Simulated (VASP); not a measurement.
# TiPt3 in VASP: further runs, part 2 of 2

VASP 6.6.1. Earlier steps stand in the parts before.

## 5. Single point, PBE (uniaxial strain along a: +1.5 %)

Input file INCAR:

```
PREC = Accurate ; ENCUT = 500
EDIFF = 1E-6 ; ISMEAR = 0
SIGMA = 0.1 ; LREAL = False
LASPH = True ; NELM = 120
ALGO = Normal ; ISIF = 2
LWAVE = False ; LCHARG = False
GGA = PE ; NBANDS = 29
GGA_COMPAT = False
```

Input file KPOINTS:

```
Automatic mesh
0
Gamma
  14 14 14
```

Input file POSCAR:

```
TiPt3
1.0
    4.0074070500      0.0000000000      0.0000000000
    0.0000000000      3.9333785946      0.0000000000
    0.0000000000      0.0000000000      3.9333785946
Ti Pt
1 3
Direct
    0.0000000000      0.0000000000      0.0000000000
    0.0000000000      0.5000000000      0.5000000000
    0.5000000000      0.0000000000      0.5000000000
    0.5000000000      0.5000000000      0.0000000000
```

Potentials or basis: VASP PAW PBE potentials, release 64 (Ti_sv, Pt).

Started as:

```console
> cat potpaw_PBE.64/Ti_sv/POTCAR potpaw_PBE.64/Pt/POTCAR > POTCAR
> mpirun -np 1 vasp_std > vasp.out
```

OUTCAR:

```text
PREC = Accurate
   ENCUT = 500
   EDIFF = 1E-6
   ISMEAR = 0
   LREAL = False
   LASPH = True
   NELM = 120
   ISIF = 2
   GGA = PE

 ion  position               nearest neighbor table
   1  0.000  0.000  0.000-   2 2.78   2 2.78   2 2.78   2 2.78   3 2.81   4 2.81   4 2.81   3 2.81
                             3 2.81   4 2.81   3 2.81   4 2.81
   2  0.000  0.500  0.500-   1 2.78   1 2.78   1 2.78   1 2.78   4 2.81   4 2.81   3 2.81   3 2.81
                             3 2.81   4 2.81   4 2.81   3 2.81
   3  0.500  0.000  0.500-   4 2.78   4 2.78   4 2.78   4 2.78   2 2.81   2 2.81   1 2.81   1 2.81
                             1 2.81   2 2.81   1 2.81   2 2.81
   4  0.500  0.500  0.000-   3 2.78   3 2.78   3 2.78   3 2.78   2 2.81   1 2.81   1 2.81   2 2.81
                             1 2.81   2 2.81   2 2.81   1 2.81

  LATTYP: Found a simple tetragonal cell.
 ALAT       =     3.9333785946
 C/A-ratio  =     1.0188205772

  Lattice vectors:

 A1 = (   0.0000000000,   3.9333785946,   0.0000000000)
 A2 = (   0.0000000000,   0.0000000000,   3.9333785946)
 A3 = (   4.0074070500,   0.0000000000,   0.0000000000)

Analysis of symmetry for initial positions (statically):
=====================================================================
 Subroutine PRICEL returns:
 Original cell was already a primitive cell.

 Routine SETGRP: Setting up the symmetry group for a
 simple tetragonal supercell.

 Subroutine GETGRP returns: Found 16 space group operations
 (whereof 16 operations were pure point group operations)
 out of a pool of 16 trial point group operations.

The static configuration has the point symmetry D_4h.

Analysis of symmetry for dynamics (positions and initial velocities):
=====================================================================
 Subroutine PRICEL returns:
 Original cell was already a primitive cell.

 Routine SETGRP: Setting up the symmetry group for a
 simple tetragonal supercell.

 Subroutine GETGRP returns: Found 16 space group operations
 (whereof 16 operations were pure point group operations)
 out of a pool of 16 trial point group operations.

The dynamic configuration has the point symmetry D_4h.

 Subroutine INISYM returns: Found 16 space group operations
 (whereof 16 operations are pure point group operations),
 and found     1 'primitive' translations

----------------------------------------------------------------------------------------

                                     Primitive cell

  volume of cell :      62.0005

  direct lattice vectors                    reciprocal lattice vectors
     4.007407050  0.000000000  0.000000000     0.249537915  0.000000000  0.000000000
     0.000000000  3.933378595  0.000000000     0.000000000  0.254234363  0.000000000
     0.000000000  0.000000000  3.933378595     0.000000000  0.000000000  0.254234363

  length of vectors
     4.007407050  3.933378595  3.933378595     0.249537915  0.254234363  0.254234363

  position of ions in fractional coordinates (direct lattice)
     0.000000000  0.000000000  0.000000000
     0.000000000  0.500000000  0.500000000
     0.500000000  0.000000000  0.500000000
     0.500000000  0.500000000  0.000000000

  ion indices of the primitive-cell ions
   primitive index   ion index
                 1           1
                 2           2
[... 30 lines left out ...]
            Coordinates               Weight
  0.000000  0.000000  0.000000      1.000000
  0.071429  0.000000  0.000000      2.000000
  0.142857  0.000000  0.000000      2.000000
  0.214286  0.000000  0.000000      2.000000
  0.285714  0.000000  0.000000      2.000000
  0.357143  0.000000  0.000000      2.000000
[... 16 lines left out ...]
  0.428571  0.142857  0.000000      8.000000
  0.500000  0.142857  0.000000      4.000000
 [... further k-points ...]
   k-points           NKPTS =    288   k-points in BZ     NKDIM =    288   number of bands    NBANDS=     29
   number of dos      NEDOS =    301   number of ions     NIONS =      4
   total plane-waves  NPLWV =  27000
   dimension x,y,z NGX =    30 NGY =   30 NGZ =   30
   dimension x,y,z NGXF=    60 NGYF=   60 NGZF=   60
   ions per type =               1   3
   NGX,Y,Z   is equivalent  to a cutoff of  12.45, 12.68, 12.68 a.u.
   NGXF,Y,Z  is equivalent  to a cutoff of  24.89, 25.36, 25.36 a.u.
 SYSTEM =  unknown system
   PREC   = accura    normal or accurate (medium, high low for compatibility)
   ISTART =      0    job   : 0-new  1-cont  2-samecut
   ICHARG =      2    charge: 1-file 2-atom 10-const
   ISPIN  =      1    spin polarized calculation?
   LNONCOLLINEAR =      F non collinear calculations
   LSORBIT =      F    spin-orbit coupling
   LASPH  =      T    aspherical Exc in radial PAW
   ENCUT  =  500.0 eV  36.75 Ry    6.06 a.u.   7.31  7.17  7.17*2*pi/ulx,y,z
   NELM   =    120;   NELMIN=  2; NELMDL= -5     # of ELM steps
   EDIFF  = 0.1E-05   stopping-criterion for ELM
   LREAL  =      F    real-space projection
   EDIFFG = 0.1E-04   stopping-criterion for IOM
   NSW    =      0    number of steps for IOM
   IBRION =     -1    ionic relax: 0-MD 1-quasi-New 2-CG
   NFREE  =      0    steps in history (QN), initial steepest desc. (CG)
   ISIF   =      2    stress and relaxation
   ISYM   =      2    0-nonsym 1-usesym 2-fastsym
   POTIM  = 0.5000    time-step for ionic-motion
   TEBEG  =    0.0;   TEEND  =   0.0 temperature during run
   PSTRESS=    0.0 pullay stress
   NELECT =      42.0000    total number of electrons
   NUPDOWN=      -1.0000    fix difference up-down
   EMIN   =  10.00;   EMAX   =-10.00  energy-range for DOS
   EFERMI =   0.00;   METHOD = LEGACY
   ISMEAR =     0;   SIGMA  =   0.10  broadening in eV -4-tet -1-fermi 0-gaus
   EFERMI_NEDOS =   21; number of points for ismear=-14 and -15
   IALGO  =     38    algorithm
   IMIX   =      4    mixing-type and parameters
     AMIX     =   0.40;   BMIX     =  1.00
     AMIX_MAG =   1.60;   BMIX_MAG =  1.00
  volume/ion in A,a.u.               =      15.50       104.60
  Fermi-wavevector in a.u.,A,eV,Ry     =   1.437782  2.717013 28.126183  2.067216
  Thomas-Fermi vector in A             =   2.556821
   LORBIT       =      0    0 simple, 1 ext, 2 COOP (PROOUT), +10 PAW based schemes
   GGA     = PE    functional components
   LHFCALC =     F    Hartree Fock is set to
   AEXX    =    0.0000 exact exchange contribution
   IVDW    =     0    specifies the selected vdW correction
   LEPSILON=     F    determine dielectric tensor
   LRPA    =     F    only Hartree local field effects (RPA)
 non-spin polarized calculation
 Gauss-broadening in eV      SIGMA  =   0.10
  energy-cutoff  :      500.00
  volume of cell :       62.00
 maximum number of plane-waves:      1596
 NGX is ok and might be reduce to    30

 number of electron      42.0000002 magnetization

 Free energy of the ion-electron system (eV)
  ---------------------------------------------------
  ext. energy  EPLUGINS =         0.00000000
  ---------------------------------------------------
  free energy    TOTEN  =       -29.54620950 eV

  energy without entropy =      -29.54082990  energy(sigma->0) =      -29.54351970

 E-fermi :  11.0456     XC(G=0): -13.0137

 val. band max:       11.0341240066   @ k =   0.4286   0.0714   0.0714
 cond. band min:      11.0484383060   @ k =   0.5000   0.5000   0.4286
 fundamental gap:      0.0143142994
 Fermi energy:        11.0456121784

 k-point     1 :       0.0000    0.0000    0.0000
  band No.  band energies     occupation
      1     -47.2073      2.00000
      2     -23.4139      2.00000
      3     -23.4097      2.00000
      4     -23.4097      2.00000
      5       1.2740      2.00000
      6       4.1022      2.00000
[... 757 lines left out ...]
     28      17.1660      0.00000
     29      19.0927      0.00000

 [... further k-points ...]

------------------------ aborting loop because EDIFF is reached ----------------------------------------

  FORCE on cell =-STRESS in cart. coord.  units (eV):
  Direction    XX          YY          ZZ          XY          YZ          ZX
  --------------------------------------------------------------------------------------
  -------------------------------------------------------------------------------------
  Total       -1.5666374     -0.3781422     -0.3781422      0.0000000      0.0000000      0.0000000
  in kB      -40.4840650     -9.7717157     -9.7717157      0.0000000      0.0000000      0.0000000
  external PRESSURE =     -20.0091655 kB  Pullay stress =       0.0000000 kB

 VOLUME and BASIS-vectors are now :
 -----------------------------------------------------------------------------
  energy-cutoff  :      500.00
  volume of cell :       62.00
      direct lattice vectors                 reciprocal lattice vectors
     4.007407050  0.000000000  0.000000000     0.249537915  0.000000000  0.000000000
     0.000000000  3.933378595  0.000000000     0.000000000  0.254234363  0.000000000
     0.000000000  0.000000000  3.933378595     0.000000000  0.000000000  0.254234363

 POSITION                                       TOTAL-FORCE (eV/Angst)
 -----------------------------------------------------------------------------------
      0.00000      0.00000      0.00000         0.000000      0.000000      0.000000
      0.00000      1.96669      1.96669         0.000000      0.000000      0.000000
      2.00370      0.00000      1.96669         0.000000      0.000000      0.000000
      2.00370      1.96669      0.00000         0.000000      0.000000      0.000000
 -----------------------------------------------------------------------------------
    total drift:                                0.000000      0.000000     -0.000000

  FREE ENERGIE OF THE ION-ELECTRON SYSTEM (eV)
  ---------------------------------------------------
  free  energy   TOTEN  =       -29.5462094980 eV

  energy  without entropy=      -29.5408298993  energy(sigma->0) =      -29.54351970
```

OSZICAR:

```text
N       E                     dE             d eps       ncg     rms          rms(c)
DAV:   1     0.363806822065E+03    0.36381E+03   -0.20360E+04 16704   0.151E+03
DAV:   2    -0.598460903714E+01   -0.36979E+03   -0.35118E+03 17582   0.393E+02
DAV:   3    -0.318661998431E+02   -0.25882E+02   -0.24502E+02 20978   0.985E+01
DAV:   4    -0.327873732762E+02   -0.92117E+00   -0.91695E+00 20575   0.173E+01
DAV:   5    -0.328133221977E+02   -0.25949E-01   -0.25945E-01 20410   0.290E+00    0.202E+01
DAV:   6    -0.311899801287E+02    0.16233E+01   -0.12467E+01 18343   0.293E+01    0.153E+01
DAV:   7    -0.305240270277E+02    0.66595E+00   -0.24992E+01 21644   0.306E+01    0.996E+00
DAV:   8    -0.296719586017E+02    0.85207E+00   -0.93367E-01 17983   0.910E+00    0.422E+00
DAV:   9    -0.296023390858E+02    0.69620E-01   -0.11508E+00 23934   0.617E+00    0.242E+00
DAV:  10    -0.295479345843E+02    0.54405E-01   -0.17998E-01 19146   0.307E+00    0.536E-01
DAV:  11    -0.295471158611E+02    0.81872E-03   -0.40560E-03 20250   0.454E-01    0.315E-01
DAV:  12    -0.295469375324E+02    0.17833E-03   -0.64386E-04 18604   0.229E-01    0.261E-01
DAV:  13    -0.295462053940E+02    0.73214E-03   -0.27652E-03 21949   0.331E-01    0.160E-02
DAV:  14    -0.295462104308E+02   -0.50367E-05   -0.57091E-05 18414   0.572E-02    0.112E-02
DAV:  15    -0.295462092452E+02    0.11856E-05   -0.68466E-06 15691   0.163E-02    0.446E-03
DAV:  16    -0.295462094980E+02   -0.25282E-06   -0.91283E-07  9799   0.902E-03
   1 F= -.29546209E+02 E0= -.29543520E+02  d E =-.537960E-02
```

stdout:

```text
POSCAR found type information on POSCAR TiPt
 POSCAR found :  2 types and       4 ions
 scaLAPACK will be used
 LDA part: xc-table for (Slater+PW92), standard interpolation
 POSCAR, INCAR and KPOINTS ok, starting setup
 FFT: planning ... GRIDC
 FFT: planning ... GRID_SOFT
 FFT: planning ... GRID
 WAVECAR not read
 entering main loop
```

It took 10 min on 1 thread of Oxide Virtual Turin-like, shared host; peak memory 0.48 GiB.

Results:

| Property | Result |
| --- | --- |
| Free energy | -29.5462 eV |
| Pressure | -2.0 GPa |
| Band gap on the k mesh | zero (bands 21 and 22 overlap by 1.70 eV) |

Stress tensor (GPa, compression positive):
```
-4.05  0.00  0.00
 0.00 -0.98  0.00
 0.00  0.00 -0.98
```

Caveat: the cell differs from its parent crystal (uniaxial strain along a: +1.5 %); spin-orbit coupling is left out, which moves the levels of the heavy elements.

## 6. Summary

| potentials or basis | cell | k mesh | cutoff (eV) | gap on the mesh (eV) | pressure (GPa) |
| --- | --- | --- | --- | --- | --- |
| VASP PAW PBE potentials, release 64 (Ti_sv, Pt_sv_GW) | a = 3.987 Å, 4 atoms | 10 × 10 × 10 | 570 | none | -7.6 |
| VASP PAW PBE potentials, release 64 (Ti_sv, Pt) | a = 3.889, b = 3.969, c = 3.969 Å, 4 atoms | 14 × 14 × 14 | 500 | none | 0.8 |
| VASP PAW PBE potentials, release 64 (Ti_sv, Pt) | a = 4.007, b = 3.929, c = 3.929 Å, 4 atoms | 14 × 14 × 14 | 500 | none | -1.4 |
| VASP PAW PBE potentials, release 64 (Ti_sv, Pt) | a = 4.007, b = 3.933, c = 3.933 Å, 4 atoms | 14 × 14 × 14 | 500 | none | -2.0 |

Alike in all rows: task single point; level PBE; no spin polarisation; smearing gaussian 0.1 eV.

Caveats: spin-orbit coupling is left out, which moves the levels of the heavy elements; the cell stands under tension (at least some runs).

Absolute energies hang on the potentials; compare differences alone.

The gap in the log of VASP goes by the Fermi energy; the results here count the filled bands.